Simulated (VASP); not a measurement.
# In3O (Cmmm) in VASP: single point with PBE

Aim: the single point of In3O with PBE.

Everything below comes from runs of VASP 6.6.1. Logs are shortened: lines on timing, memory, paths and dates and some standing lists are left out, and cuts for length are marked.

### 1 The cell of the first run

Symmetry: Cmmm, No. 65, orthorhombic system. Conventional cell: a = 3.237 Å, b = 5.887 Å, c = 9.481 Å, α = 90.00°, β = 90.00°, γ = 90.00°. Within 3.1 Å of In (site symmetry mm2) lie 2 O at 2.31 Å. In (site symmetry mmm) has 14 In at 3.24 to 4.27 Å within 4.3 Å. O (site symmetry mmm) has 4 In at 2.31 Å within 3.1 Å.

The cell was generated, and may not be a known phase.

### 2 Single point, PBE

The input, INCAR:

```
SYSTEM = In3O
PREC     = Accurate       ! precision mode
ENCUT    = 600            ! plane-wave cutoff, eV
EDIFF    = 1E-6           ! SCF threshold, eV
ISMEAR   = 0              ! smearing method
SIGMA    = 0.2            ! smearing width, eV
LREAL    = .False.        ! projectors in reciprocal space
LASPH    = .True.         ! aspherical terms in the spheres
NELM     = 120            ! most SCF steps
ALGO     = Normal         ! electronic algorithm
ISIF     = 2              ! what is computed and relaxed
LWAVE    = .False.        ! write WAVECAR
LCHARG   = .False.        ! write CHGCAR
GGA      = PE             ! functional
NBANDS   = 30             ! bands
GGA_COMPAT= .False.
```

The input, KPOINTS:

```
regular mesh
0
Gamma
  6 6 2
  0 0 0
```

The input, POSCAR:

```
In3O
1.0
    1.6184430002     -2.9436420663      0.0000000000
    1.6184430002      2.9436420663      0.0000000000
    0.0000000000      0.0000000000      9.4810930077
In O
3 1
Direct
    0.5000000000      0.5000000000      0.3260685669
    0.0000000000      0.0000000000      0.0000000000
    0.5000000000      0.5000000000      0.6739314331
    0.0000000000      0.0000000000      0.5000000000
```

Potentials or basis: VASP PAW PBE potentials, release 64 (In_d, O).

The run is started by

```
> cat potpaw_PBE.64/In_d/POTCAR potpaw_PBE.64/O/POTCAR > POTCAR
> mpirun -np 1 vasp_std > vasp.out
```

OUTCAR:

```text
SYSTEM = In3O
   PREC = Accurate
   ENCUT = 600
   EDIFF = 1E-6
   ISMEAR = 0
   LREAL = .False.
   LASPH = .True.
   NELM = 120
   ISIF = 2
   GGA = PE

 ion  position               nearest neighbor table
   1  0.500  0.500  0.326-   4 2.31   4 2.31   3 3.30   2 3.49   2 3.49
   2  0.000  0.000  0.000-   1 3.49   3 3.49   1 3.49   3 3.49
   3  0.500  0.500  0.674-   4 2.31   4 2.31   1 3.30   2 3.49   2 3.49
   4  0.000  0.000  0.500-   1 2.31   3 2.31   1 2.31   3 2.31

  LATTYP: Found a base centered orthorhombic cell.
 ALAT       =     3.2368860004
 B/A-ratio  =     1.8188110832
 C/A-ratio  =     2.9290784435

  Lattice vectors:

 A1 = (   1.6184430002,  -2.9436420663,   0.0000000000)
 A2 = (   1.6184430002,   2.9436420663,   0.0000000000)
 A3 = (   0.0000000000,   0.0000000000,   9.4810930077)

Analysis of symmetry for initial positions (statically):
=====================================================================
 Subroutine PRICEL returns:
 Original cell was already a primitive cell.

 Routine SETGRP: Setting up the symmetry group for a
 base centered orthorhombic supercell.

 Subroutine GETGRP returns: Found  8 space group operations
 (whereof  8 operations were pure point group operations)
 out of a pool of  8 trial point group operations.

The static configuration has the point symmetry D_2h.

Analysis of symmetry for dynamics (positions and initial velocities):
=====================================================================
 Subroutine PRICEL returns:
 Original cell was already a primitive cell.

 Routine SETGRP: Setting up the symmetry group for a
 base centered orthorhombic supercell.

 Subroutine GETGRP returns: Found  8 space group operations
 (whereof  8 operations were pure point group operations)
 out of a pool of  8 trial point group operations.

The dynamic configuration has the point symmetry D_2h.

 Subroutine INISYM returns: Found  8 space group operations
 (whereof  8 operations are pure point group operations),
 and found     1 'primitive' translations

----------------------------------------------------------------------------------------

                                     Primitive cell

  volume of cell :      90.3381

  direct lattice vectors                    reciprocal lattice vectors
     1.618443000 -2.943642066  0.000000000     0.308938900 -0.169857608  0.000000000
     1.618443000  2.943642066  0.000000000     0.308938900  0.169857608  0.000000000
     0.000000000  0.000000000  9.481093008     0.000000000  0.000000000  0.105473071

  length of vectors
[... 88 lines left out ...]
   EDIFFG = 0.1E-04   stopping-criterion for IOM
   NSW    =      0    number of steps for IOM
   IBRION =     -1    ionic relax: 0-MD 1-quasi-New 2-CG
   NFREE  =      0    steps in history (QN), initial steepest desc. (CG)
   ISIF   =      2    stress and relaxation
   ISYM   =      2    0-nonsym 1-usesym 2-fastsym
   POTIM  = 0.5000    time-step for ionic-motion
   TEBEG  =    0.0;   TEEND  =   0.0 temperature during run
   PSTRESS=    0.0 pullay stress
   NELECT =      45.0000    total number of electrons
   NUPDOWN=      -1.0000    fix difference up-down
   EMIN   =  10.00;   EMAX   =-10.00  energy-range for DOS
   EFERMI =   0.00;   METHOD = LEGACY
   ISMEAR =     0;   SIGMA  =   0.20  broadening in eV -4-tet -1-fermi 0-gaus
   EFERMI_NEDOS =   21; number of points for ismear=-14 and -15
   IALGO  =     38    algorithm
   IMIX   =      4    mixing-type and parameters
     AMIX     =   0.40;   BMIX     =  1.00
     AMIX_MAG =   1.60;   BMIX_MAG =  1.00
  volume/ion in A,a.u.               =      22.58       152.41
  Fermi-wavevector in a.u.,A,eV,Ry     =   1.297743  2.452379 22.914077  1.684137
  Thomas-Fermi vector in A             =   2.429116
   LORBIT       =      0    0 simple, 1 ext, 2 COOP (PROOUT), +10 PAW based schemes
   GGA     = PE    functional components
   LHFCALC =     F    Hartree Fock is set to
   AEXX    =    0.0000 exact exchange contribution
   IVDW    =     0    specifies the selected vdW correction
   LEPSILON=     F    determine dielectric tensor
   LRPA    =     F    only Hartree local field effects (RPA)
 non-spin polarized calculation
 Gauss-broadening in eV      SIGMA  =   0.20
  energy-cutoff  :      600.00
  volume of cell :       90.34
 maximum number of plane-waves:      3042
   NGX = 13   NGY = 13   NGZ = 37

 number of electron      45.0000017 magnetization

 Free energy of the ion-electron system (eV)
  ---------------------------------------------------
  ext. energy  EPLUGINS =         0.00000000
  ---------------------------------------------------
  free energy    TOTEN  =       -14.43794970 eV

  energy without entropy =      -14.41528015  energy(sigma->0) =      -14.42661493

 E-fermi :   6.5160     XC(G=0): -10.0459

 val. band max:        6.4911771398   @ k =   0.5000   0.0000   0.0000
 cond. band min:       6.6304665197   @ k =   0.5000   0.3333   0.0000
 fundamental gap:      0.1392893798
 Fermi energy:         6.5159844113

 k-point     1 :       0.0000    0.0000    0.0000
  band No.  band energies     occupation
      1     -11.9689      2.00000
      2      -8.0824      2.00000
      3      -8.0759      2.00000
      4      -8.0734      2.00000
      5      -7.9774      2.00000
      6      -7.9532      2.00000
[... 781 lines left out ...]
     29      11.8948      0.00000
     30      12.9870      0.00000

 [... further k-points ...]

------------------------ aborting loop because EDIFF is reached ----------------------------------------

  FORCE on cell =-STRESS in cart. coord.  units (eV):
  Direction    XX          YY          ZZ          XY          YZ          ZX
  --------------------------------------------------------------------------------------
  -------------------------------------------------------------------------------------
  Total        0.0464619      0.1401007      0.0320175     -0.0000000      0.0000000      0.0000000
  in kB        0.8240187      2.4847351      0.5678408     -0.0000000      0.0000000      0.0000000
  external PRESSURE =       1.2921982 kB  Pullay stress =       0.0000000 kB

 VOLUME and BASIS-vectors are now :
 -----------------------------------------------------------------------------
  energy-cutoff  :      600.00
  volume of cell :       90.34
      direct lattice vectors                 reciprocal lattice vectors
     1.618443000 -2.943642066  0.000000000     0.308938900 -0.169857608  0.000000000
     1.618443000  2.943642066  0.000000000     0.308938900  0.169857608  0.000000000
     0.000000000  0.000000000  9.481093008     0.000000000  0.000000000  0.105473071

 POSITION                                       TOTAL-FORCE (eV/Angst)
 -----------------------------------------------------------------------------------
      1.61844      0.00000      3.09149         0.000000     -0.000000     -0.028691
      0.00000      0.00000      0.00000         0.000000      0.000000      0.000000
      1.61844      0.00000      6.38961        -0.000000     -0.000000      0.028691
      0.00000      0.00000      4.74055         0.000000     -0.000000      0.000000
 -----------------------------------------------------------------------------------
    total drift:                                0.000000      0.000000      0.000000

  FREE ENERGIE OF THE ION-ELECTRON SYSTEM (eV)
  ---------------------------------------------------
  free  energy   TOTEN  =       -14.4379497005 eV

  energy  without entropy=      -14.4152801504  energy(sigma->0) =      -14.42661493
```

OSZICAR:

```text
N       E                     dE             d eps       ncg     rms          rms(c)
DAV:   1     0.485695069327E+03    0.48570E+03   -0.23251E+04  1560   0.223E+03
DAV:   2     0.503326989927E+02   -0.43536E+03   -0.41996E+03  1584   0.511E+02
DAV:   3    -0.134884767074E+02   -0.63821E+02   -0.62089E+02  1926   0.198E+02
DAV:   4    -0.167110135086E+02   -0.32225E+01   -0.32085E+01  1848   0.471E+01
DAV:   5    -0.168391126671E+02   -0.12810E+00   -0.12808E+00  2188   0.837E+00    0.977E+00
DAV:   6    -0.147660933002E+02    0.20730E+01   -0.16827E+01  2344   0.284E+01    0.704E+00
DAV:   7    -0.144591164111E+02    0.30698E+00   -0.21629E+00  2132   0.997E+00    0.246E+00
DAV:   8    -0.144421874840E+02    0.16929E-01   -0.35181E-01  1794   0.362E+00    0.692E-01
DAV:   9    -0.144378123686E+02    0.43751E-02   -0.24190E-02  2390   0.162E+00    0.443E-01
DAV:  10    -0.144379356177E+02   -0.12325E-03   -0.57406E-03  2164   0.676E-01    0.103E-01
DAV:  11    -0.144379414585E+02   -0.58408E-05   -0.79988E-04  2502   0.340E-01    0.489E-02
DAV:  12    -0.144379491254E+02   -0.76669E-05   -0.15112E-04  1930   0.985E-02    0.139E-02
DAV:  13    -0.144379502247E+02   -0.10993E-05   -0.14594E-05  2000   0.325E-02    0.693E-03
DAV:  14    -0.144379497005E+02    0.52421E-06   -0.47988E-06  1498   0.150E-02
   1 F= -.14437950E+02 E0= -.14426615E+02  d E =-.226696E-01
```

Run time: 2 min. Hardware: 1 thread of Intel Xeon 8481C, shared host; peak memory 0.27 GiB.

Results:

* Free energy: -14.4379 eV
* Pressure: 0.1 GPa
* Largest force: 0.029 eV/Å
* Band gap on the k mesh: zero (an odd number of electrons rules out a gap without spin polarisation)

Forces in eV/Å, atoms in the order of the input:
```
In   0.000  0.000 -0.029
In   0.000  0.000  0.000
In   0.000  0.000  0.029
O    0.000  0.000  0.000
```

Caveat: the k points lie up to 0.37 Å⁻¹ apart, too coarse for converged energies and pressures of a metal; spin-orbit coupling is left out, which moves the levels of the heavy elements.

The gap in the log of VASP goes by the Fermi energy; the results here count the filled bands.